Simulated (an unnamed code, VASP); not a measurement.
ZnS3 in VASP and in the unnamed code

```
Zn S
1.0
     5.73039    0.00000    0.04493
     0.00000    6.97829    0.00000
    -2.63037    0.00000    5.54830
Zn S
2 6
Direct
  0.88560 0.75365 0.88681
  0.88560 0.24635 0.88681
  0.62921 0.00000 0.61390
  0.78234 0.50000 0.08336
  0.97437 0.00000 0.56442
  0.65177 0.50000 0.34770
  0.20691 0.00000 0.93975
  0.98150 0.50000 0.67637
```

Change from the starting cell: the structure that the rattled cell fell into.

Alike in both runs: functional PBE; k mesh 6 × 4 × 6; occupations gaussian, width 0.02 eV; no spin polarisation.

The unnamed code relaxed the structure, and its values are those at the end. VASP's run is a single point on that final structure, the one shown.

|  | VASP | unnamed code |
| --- | --- | --- |
| version | VASP 6.6.1 | unnamed code |
| potentials or method | VASP PAW PBE potentials, release 64 (Zn, S), cutoff 520 eV | scalar-relativistic, plane waves, PAW |
| valence electrons in the cell | 60 | 60 |

|  | VASP | unnamed code | unnamed code less VASP |
| --- | --- | --- | --- |
| gap on the k mesh at the Fermi level (eV) | 1.22 | 1.19 | -0.024 |
| least direct gap on the mesh (eV) | 1.53 | 1.50 | -0.027 |
| pressure (GPa) | -0.2 | 0.0 | +0.17 |
| rms of the force components (eV/Å) | 0.056 | 0.001 | -0.0551 |

How long it took:

|  | VASP | unnamed code |
| --- | --- | --- |
| wall time | not given | 7.6 min |
| run on | 1 core | 1 thread |
| processor | Intel Xeon Platinum 8375C (Ice Lake) | Intel Xeon at 2.7 GHz |
| launch command | `mpirun -np 1 vasp_std > vasp.out` | `dft run input.yaml --threads 1 --pin off --max-ram 2560MiB --backend cpu --events-out ev --progress --plain --runs-dir out` |

Each time is that of a single run on a host shared with other jobs, which can slow it. The unnamed code's time covers its whole relaxation, of 11 steps. The unnamed code was a development build.
